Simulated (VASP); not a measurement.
Here is a VASP 6.6.1 calculation.

POSCAR

```
Sn3Se2S
1.0
    4.2375479897      0.0000000000      0.0000000000
   -2.1187739949      3.6698242089      0.0000000000
    0.0000000000      0.0000000000     10.3723161000
Sn Se S
3 2 1
Direct
    0.0000000000      0.0000000000      0.0000000000
    0.3333333333      0.6666666667      0.6577310000
    0.6666666667      0.3333333333      0.3422690000
    0.6666666667      0.3333333333      0.8289100000
    0.3333333333      0.6666666667      0.1710900000
    0.0000000000      0.0000000000      0.5000000000
```

Contents of INCAR.step1:

```
PREC = Accurate
ENCUT = 520
ISMEAR = 0
SIGMA = 0.02
LREAL = F
LASPH = T
NELM = 100
NBANDS = 39
GGA = PE
ALGO = Normal
EDIFF = 1E-4
LWAVE = T
LCHARG = F
```

File INCAR.step2:

```
PREC = Accurate
ENCUT = 520
EDIFF = 1E-6
ISMEAR = 0
SIGMA = 0.02
LREAL = F
LASPH = T
NELM = 100
ALGO = Normal
ISIF = 2
LWAVE = F
LCHARG = F
METAGGA = R2SCAN
LMIXTAU = T
NBANDS = 39
ISTART = 1
```

KPOINTS

```
Automatic mesh
0
Gamma
  12 12 4
```

Potentials or basis: VASP PAW PBE potentials, release 64 (Sn_d, Se, S).

Run with:

```bash
$ cat potpaw_PBE.64/Sn_d/POTCAR potpaw_PBE.64/Se/POTCAR potpaw_PBE.64/S/POTCAR > POTCAR
$ cp INCAR.step1 INCAR
$ mpirun -np 1 vasp_std > vasp.out
$ cp INCAR.step2 INCAR
$ mpirun -np 1 vasp_std > vasp.out
```

(1) Estimate the pressure.

(2) Predict the band gap on the k mesh.

(3) What does it give for the largest force?

## Answers

(1) -1.1 GPa.

(2) 0.37 eV.

(3) 0.015 eV/Å.

Caveat: semilocal functionals underestimate gaps, and a narrow one can read as zero; the PAW data sets were made with another functional, which shifts forces and pressure a little; spin-orbit coupling is left out, which moves the levels of the heavy elements.

Run time: the r2SCAN single point behind this (6 atoms in its input) took 32 min of wall time on one MPI rank of Intel Xeon 8259CL. The host was shared with other jobs.
